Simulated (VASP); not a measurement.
## BiB: single point with PBEsol

System: BiB, a slab with vacuum.

```xyz
2
Lattice="3.8548 0.0000 0.0000 -1.9274 3.3384 0.0000 0.0000 0.0000 24.6000" Properties=species:S:1:pos:R:3 pbc="T T T"
B     0.0000    2.2256    7.9589
Bi    1.9274    1.1128    8.4411
```

| Property | Result |
| --- | --- |
| Program | VASP 6.6.1 |
| Task | single point |
| Functional | PBEsol |
| Potentials or basis | VASP PAW PBE potentials, release 64 (B, Bi_d) |
| Cutoff | 420 eV |
| k mesh | 6 × 6 × 1 |
| Occupations | gaussian, width 0.01 eV |
| Spin | no spin polarisation |
| Dipole correction | yes |
| Further INCAR settings | ALGO = Normal; EDIFF = 1e-06; NBANDS = 16; NELMDL = -8 |

| Property | Result |
| --- | --- |
| Largest force | 0.059 eV/Å |
| Band gap on the k mesh | 0.50 eV |

Forces in eV/Å, atoms in the order of the input:
```
B    0.000  0.000  0.059
Bi   0.000  0.000 -0.059
```

Levels at points of the mesh, in eV from the valence-band top:
```csv
k point,band 6,band 7,band 8,band 9,band 10,band 11,band 12,band 13
"(0.00, 0.00, 0.00)",-12.64,-3.21,-0.43,-0.43,0.98,2.80,4.47,4.69
"(0.50, 0.00, 0.00)",-10.84,-7.01,-2.35,-0.94,1.08,2.00,5.90,6.63
```

Run time: 100 s on 1 thread of Intel Xeon 8259CL, on a shared host, peak memory 0.32 GiB.

Caveat: the PAW data sets were made with another functional, which shifts forces and pressure a little; spin-orbit coupling is left out, which moves the levels of the heavy elements.
